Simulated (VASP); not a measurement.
Crystal: NaI.

```xyz
2
Lattice="0.0000 3.0969 3.0969 3.0969 0.0000 3.0969 3.0969 3.0969 0.0000" Properties=species:S:1:pos:R:3 pbc="T T T"
Na    0.0000    0.0000    0.0000
I     3.0969    3.0969    3.0969
```

| Quantity | Value |
| --- | --- |
| Program | VASP 6.6.1 |
| Task | relaxation of cell and atoms |
| Functional | PBE |
| Potentials or basis | VASP PAW PBE potentials, release 64 (Na_pv, I) |
| Cutoff | 600 eV |
| k mesh | 6 × 6 × 6 |
| Occupations | fermi-dirac, width 0.02 eV |
| Spin | no spin polarisation |

At the start: pressure 3.5 GPa; volume 29.70 Å³/atom.

Question: How do energy, volume and symmetry change on relaxing?

Answer: Over 5 steps the energy falls by 48.2 meV/atom and the volume is 34.82 Å³/atom (+17.2 %); space group Fm-3m (No. 225, to 0.1 Å) before and after.

The path:
```csv
step,energy change (eV),largest force (eV/Å),pressure (GPa),volume (Å³)
1,0.0000,0.0000,3.51,59.40
2,-0.0810,0.0000,1.18,65.17
3,-0.0933,0.0000,-0.44,71.87
4,-0.0964,0.0000,-0.05,69.87
5,-0.0964,0.0000,0.00,69.65
```

Final structure:
```
Na I
1.0
     0.00000    3.26560    3.26560
     3.26560    0.00000    3.26560
     3.26560    3.26560    0.00000
Na I
1 1
Direct
  0.00000 0.00000 0.00000
  0.50000 0.50000 0.50000
```

Caveat: the volume moved by over 15 % at a fixed basis, so the end points are rough.

Run time: the PBE cell relaxation behind this (2 atoms in its input) needed 2 min (wall time) on one MPI rank of Intel Xeon 8259CL. Command: `mpirun -np 1 vasp_std > vasp.out`. The host was shared, so the time is rough.
